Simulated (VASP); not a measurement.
Runs of VASP 6.6.1 on ZnCu. The structure is that of space group Pm-3m (No. 221), or close to it. The cells are those of the table. 

```csv
cell,gap on the mesh (eV),pressure (GPa)
"a = 2.871 Å, 2 atoms",none,14.4
"a = 3.019 Å, 2 atoms",none,-4.5
"a = 2.798, b = 2.798, c = 3.019 Å, 2 atoms",none,(a)
"a = 2.871, b = 2.871, c = 2.798 Å, 2 atoms",none,19.8
"a = 2.798 Å, 2 atoms",none,31.3
"a = 2.871, b = 2.871, c = 2.945 Å, 2 atoms",none,10.2
"a = 2.798, b = 2.798, c = 2.945 Å, 2 atoms",none,(c)
"a = 3.092 Å, 2 atoms",none,-10.2
"a = 2.945, b = 2.945, c = 2.798 Å, 2 atoms",none,(b)
"a = 2.798, b = 2.798, c = 2.871 Å, 2 atoms",none,25.4
```

Alike in all rows: task single point; level PBE; potentials or basis VASP PAW PBE potentials, release 64 (Zn, Cu); no spin polarisation; k mesh 16 × 16 × 16; cutoff (eV) 520; smearing gaussian 0.15 eV.

Q: Estimate the missing entries.

A: (a) 14.9; (b) 10.7; (c) 20.0.

Caveats: the cell stands under pressure (at least some runs); the cell stands under tension (at least some runs).

A gap of «none» marks levels without a gap at the run's occupations.

Timing: 10 timed runs behind this (PBE single point; inputs of 2 atoms) took 2.2 to 10 min of wall time each (median 6.7 min), on one MPI rank of AMD EPYC 7571. Launch command: `mpirun -np 1 vasp_std > vasp.out`. The hosts were shared, so the times are rough.
